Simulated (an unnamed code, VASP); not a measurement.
# SiGeH2 in VASP and in the unnamed code

File INCAR:

```
SYSTEM = SiGeH2
PREC = Accurate
ENCUT = 410
EDIFF = 1E-6
ISMEAR = 0
SIGMA = 0.01
LREAL = .FALSE.
LASPH = .TRUE.
NELM = 200
ALGO = Normal
ISIF = 2
LWAVE = .FALSE.
LCHARG = .FALSE.
LNONCOLLINEAR = .TRUE.
MAGMOM = 0 0 0 0 0 0 0 0 0 0 0 0
LORBIT = 11
LSORBIT = .TRUE.
GGA_COMPAT = .FALSE.
LORBMOM = .TRUE.
LDIPOL = .TRUE.
IDIPOL = 3
DIPOL = 0.5 0.5 0.321
GGA = PE
NBANDS = 34
NELMDL = -8
```

KPOINTS

```
regular mesh
0
G
  12 12 1
  0 0 0
```

File POSCAR:

```
SiGeH2
1.0
    3.9342551494      0.0000000000      0.0000000000
   -1.9671275747      3.4071649043      0.0000000000
    0.0000000000      0.0000000000     31.1052000000
Si Ge H
1 1 2
Direct
    0.3333333333      0.6666666667      0.3326469565
    0.6666666667      0.3333333333      0.3094191998
    0.3333333333      0.6666666667      0.3805662280
    0.6666666667      0.3333333333      0.2601145519
```

Input for the unnamed code:

```yaml
crystal:
  lattice:
    - [3.9342551494, 0.0, 0.0]
    - [-1.9671275747, 3.4071649043, 0.0]
    - [0.0, 0.0, 31.1052]
  atoms:
    - { symbol: Si, position: [0.3333333333, 0.6666666667, 0.3326469565] }
    - { symbol: Ge, position: [0.6666666667, 0.3333333333, 0.3094191998] }
    - { symbol: H, position: [0.3333333333, 0.6666666667, 0.380566228] }
    - { symbol: H, position: [0.6666666667, 0.3333333333, 0.2601145519] }
  periodic: [true, true, false]
kpoints:
  mp_grid: { grid: [12, 12, 1] }
  band_path:
    path: [[0.0, 0.0, 0.0], [0.5, 0.0, 0.0], [0.3333333333, 0.3333333333, 0.0]]
    npoints: 1
hamiltonian:
  xc: pbe
scf:
  occupations: { method: fixed }
  n_extra_bands: 10
magnetization:
  noncollinear: true
  spin_orbit: true
output:
  forces: true
  stress: true
  eigenvalues: true
```

Alike in both runs: task single point; functional PBE; k mesh 12 × 12 × 1; non-collinear spin, spin-orbit coupling.

```csv
,VASP,unnamed code
version,VASP 6.6.1,unnamed code
potentials or method,"VASP PAW PBE potentials, release 64 (Si, Ge_d, H)","plane waves, PAW"
plane-wave cutoff (eV),410,420
occupations,"gaussian, width 0.01 eV",fixed
valence electrons in the cell,20,20
```

```tsv
	VASP	unnamed code	unnamed code less VASP
rms of the force components (eV/Å)	0.083	0.091	+0.0078
```

Atom by atom the forces differ by 0.009 eV/Å (rms over components).

How long it took:

- unnamed code: 27 s of wall time on 4 threads of an Arm Neoverse V1, started by `dft run input.yaml --threads 4 --pin off --max-ram 5529MiB --backend cpu --events-out ev --progress --plain --runs-dir out`.

Each time is that of a single run on a host shared with other jobs, which can slow it. A time includes anything else that the run computed. The unnamed code was a development build.
